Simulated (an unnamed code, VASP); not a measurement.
One calculation of Ti3SnO8, two programs

The input INCAR:

```
SYSTEM = Ti3SnO8
PREC = Accurate
ENCUT = 600
EDIFF = 1E-6
ISMEAR = 0
SIGMA = 0.1
LREAL = .False.
LASPH = .True.
NELM = 150
ALGO = Normal
ISIF = 3
LWAVE = .False.
LCHARG = .False.
ISPIN = 2
MAGMOM = 1 1 1 0 0 0 0 0 0 0 0 0
LORBIT = 11
LMAXMIX = 4
GGA = PE
IBRION = 2
NSW = 90
EDIFFG = -0.04
KPAR = 4
```

KPOINTS

```
regular mesh
0
Gamma
  4 4 2
  0 0 0
```

Contents of POSCAR:

```
Ti3SnO8
1.0
    3.8490079800      0.0000000000      0.0000000000
    0.0000000000      3.8490079800      0.0000000000
    0.0000000000      0.0000000000      9.6775463700
Ti Sn O
3 1 8
Direct
    0.0000000000      0.0000000000      0.0000000000
    0.0000000000      0.5000000000      0.2500000000
    0.5000000000      0.0000000000      0.7500000000
    0.5000000000      0.5000000000      0.5000000000
    0.0000000000      0.0000000000      0.2081000100
    0.5000000000      0.5000000000      0.7081000100
    0.0000000000      0.5000000000      0.4581000100
    0.5000000000      0.0000000000      0.9581000100
    0.0000000000      0.5000000000      0.0418999900
    0.5000000000      0.0000000000      0.5418999900
    0.0000000000      0.0000000000      0.7918999900
    0.5000000000      0.5000000000      0.2918999900
```

Input for the unnamed code:

```yaml
crystal:
  lattice:
    - [3.84900798, 0.0, 0.0]
    - [0.0, 3.84900798, 0.0]
    - [0.0, 0.0, 9.67754637]
  atoms:
    - { symbol: Ti, position: [0.0, 0.0, 0.0], spin: 1.0 }
    - { symbol: Ti, position: [0.0, 0.5, 0.25], spin: 1.0 }
    - { symbol: Ti, position: [0.5, 0.0, 0.75], spin: 1.0 }
    - { symbol: Sn, position: [0.5, 0.5, 0.5] }
    - { symbol: O, position: [0.0, 0.0, 0.20810001] }
    - { symbol: O, position: [0.5, 0.5, 0.70810001] }
    - { symbol: O, position: [0.0, 0.5, 0.45810001] }
    - { symbol: O, position: [0.5, 0.0, 0.95810001] }
    - { symbol: O, position: [0.0, 0.5, 0.04189999] }
    - { symbol: O, position: [0.5, 0.0, 0.54189999] }
    - { symbol: O, position: [0.0, 0.0, 0.79189999] }
    - { symbol: O, position: [0.5, 0.5, 0.29189999] }
basis:
  ecutwfc: 420
kpoints:
  mp_grid: { grid: [4, 4, 2] }
hamiltonian:
  xc: pbe
scf:
  occupations: { method: gaussian, width: 0.1 }
  lower_state_search: "off"
output:
  forces: true
  stress: true
  eigenvalues: true
  populations: true
magnetization:
  spin_polarized: true
relax:
  adjacent_minimum: "off"
  f_tol: 0.04
  max_steps: 70
  cell: { stress_tol: 0.4 }
```

Alike in both runs: task relaxation of cell and atoms; functional PBE; k mesh 4 × 4 × 2; occupations gaussian, width 0.1 eV; collinear spin.

```csv
,VASP,unnamed code
version,VASP 6.6.1,unnamed code
potentials or method,"VASP PAW PBE potentials, release 64 (Ti_sv, Sn_d, O)","scalar-relativistic, plane waves, PAW"
plane-wave cutoff (eV),600,420
valence electrons in the cell,98,98
```

```tsv
	VASP	unnamed code	unnamed code less VASP
gap on the k mesh at the Fermi level, each at its own relaxed structure (eV)	2.11	2.12	+0.013
net moment per atom (μB)	0.00	0.00	0.000
relaxed volume (Å³/atom)	12.36	12.34	-0.019
relaxed length of the cell vector where the two differ most in proportion (Å)	10.049	10.027	-0.0222
```

The unnamed code's warnings: seeded moment not kept.

How long it took:

- unnamed code: 43 s of wall time on 4 threads of an Intel Xeon 6975P-C (Granite Rapids), started by `dft run input.yaml --threads 4 --pin off --max-ram 8192MiB --backend cpu --events-out ev --progress --plain --runs-dir out`.

Each time is that of a single run on a shared host, so it is rough. The unnamed code's time covers its whole relaxation, of 9 steps. The unnamed code was a development build.
